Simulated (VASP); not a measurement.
The system is CdTe.

```xyz
2
Lattice="0.0000 3.2799 3.2799 3.2799 0.0000 3.2799 3.2799 3.2799 0.0000" Properties=species:S:1:pos:R:3 pbc="T T T"
Cd    0.0000    0.0000    0.0000
Te    1.6400    1.6400    1.6400
```

Base run:

| Property | Result |
| --- | --- |
| Program | VASP 6.6.1 |
| Functional | PBE-based screened hybrid with 15 % exact exchange |
| Potentials or basis | VASP PAW PBE potentials, release 64 (Cd, Te) |
| Cutoff | 400 eV |
| k mesh | 4 × 4 × 4 |
| Occupations | gaussian, width 0.01 eV |
| Spin | no spin polarisation |

Its results: band gap on the k mesh 1.11 eV; pressure 0.3 GPa.

Question: The run is repeated on the same cell with these changes: functional from PBE-based screened hybrid with 15 % exact exchange to PBE; cutoff from 400 eV to 500 eV; k mesh from 4 × 4 × 4 to 2 × 2 × 2. What comes out?

Answer: Band gap on the k mesh 0.53 eV; pressure 4.5 GPa.

Several settings changed at once.

Caveats: some runs use coarse meshes; spin-orbit coupling is left out, which moves the levels of the heavy elements; the PAW data sets were made with another functional, which shifts forces and pressure a little (at least some runs); semilocal functionals underestimate gaps, and a narrow one can read as zero (at least some runs).

Cost: of two timed runs behind this (inputs of 2 atoms), the shorter needed 5.8 s of wall time and the longer 2.6 min, on one MPI rank of Intel Xeon 8481C. Among them: PBE single point, 5.8 s. Launch command: `mpirun -np 1 vasp_std > vasp.out`. The hosts were shared with other jobs.
